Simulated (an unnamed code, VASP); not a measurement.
## Hf3SiMo: VASP beside the unnamed code

```
Hf Si Mo
1.0
     4.90105    0.00000    0.00000
     0.00000    4.93425    0.00000
     0.00000    0.00000    6.02948
Hf Si Mo
3 1 1
Direct
  0.00000 0.50000 0.23773
  0.00000 0.50000 0.76227
  0.00000 0.00000 0.00000
  0.50000 0.50000 0.00000
  0.50000 0.00000 0.00000
```

Alike in both runs: functional PBE; k mesh 8 × 8 × 6; occupations gaussian, width 0.1 eV; no spin polarisation.

The unnamed code relaxed the structure, and its values are those at the end. VASP's run is a single point on that final structure, the one shown.

|  | VASP | unnamed code |
| --- | --- | --- |
| version | VASP 6.6.1 | unnamed code |
| potentials or method | VASP PAW PBE potentials, release 64 (Hf_pv, Si, Mo_sv) | scalar-relativistic, plane waves, PAW |
| plane-wave cutoff (eV) | 520 | 420 |
| valence electrons in the cell | 48 | 96 |

|  | VASP | unnamed code | unnamed code less VASP |
| --- | --- | --- | --- |
| gap on the k mesh at the Fermi level (eV) | none | none | - |
| pressure (GPa) | -0.2 | 0.0 | +0.22 |
| rms of the force components (eV/Å) | 0.021 | 0.001 | -0.0201 |

A gap of «none» marks a metal or a gap that the smearing closes. The functional is the same, so the differences come from potentials, cutoffs and numerics. VASP's potentials hold 48 valence electrons a cell and the unnamed code's 96, so a difference there can come from the potentials and not from the codes.

Spin-orbit coupling is off throughout.

Run times:

- unnamed code: 157 s of wall time on 1 thread of an Arm Neoverse V2, started by `dft run input.yaml --threads 1 --pin off --max-ram 2560MiB --backend cpu --events-out ev --progress --plain --runs-dir out`.

Each run was timed once on a host shared with other jobs, which can slow it. The unnamed code's time covers its whole relaxation, of 3 steps. The unnamed code was a development build. These times show the scale of the cost.
